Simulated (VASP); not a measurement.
A run of VASP 6.6.1 is set up as follows.

The input INCAR:

```
PREC = Accurate ; ENCUT = 600
EDIFF = 1E-6 ; ISMEAR = 1
SIGMA = 0.05 ; LREAL = F
LASPH = T ; NELM = 120
ALGO = Normal ; ISIF = 2
LWAVE = F ; LCHARG = T
LELF = T ; LVHAR = T
NBANDS = 13 ; GGA_COMPAT = F
```

The input KPOINTS:

```
Automatic mesh
0
Gamma
  8 8 5
```

POSCAR

```
SrMg
1.0
    4.0516740000      0.0000000000      0.0000000000
   -2.0258370000      3.5088526119      0.0000000000
    0.0000000000      0.0000000000      5.5893800000
Sr Mg
1 1
Direct
    0.0000000000      0.0000000000      0.0000000000
    0.6666666667      0.3333333333      0.5000000000
```

Potentials or basis: VASP PAW LDA potentials, release 64 (Sr_sv, Mg).

Command:

```sh
$ cat potpaw_LDA.64/Sr_sv/POTCAR potpaw_LDA.64/Mg/POTCAR > POTCAR
$ mpirun -np 1 vasp_std > vasp.out
```

Task: What does it give for the band gap on the k mesh?

Result: Zero (bands 6 and 7 overlap by 0.48 eV).

Task: Predict the pressure.

Result: -1.6 GPa.

Stress tensor (GPa, compression positive):
```
-1.41  0.00  0.00
 0.00 -1.41  0.00
 0.00  0.00 -1.97
```

Time and hardware: the LDA single point behind this (2 atoms in its input) took 41 s (wall time) on one MPI rank of Intel Xeon 8259CL. The host was shared, so the time is rough.
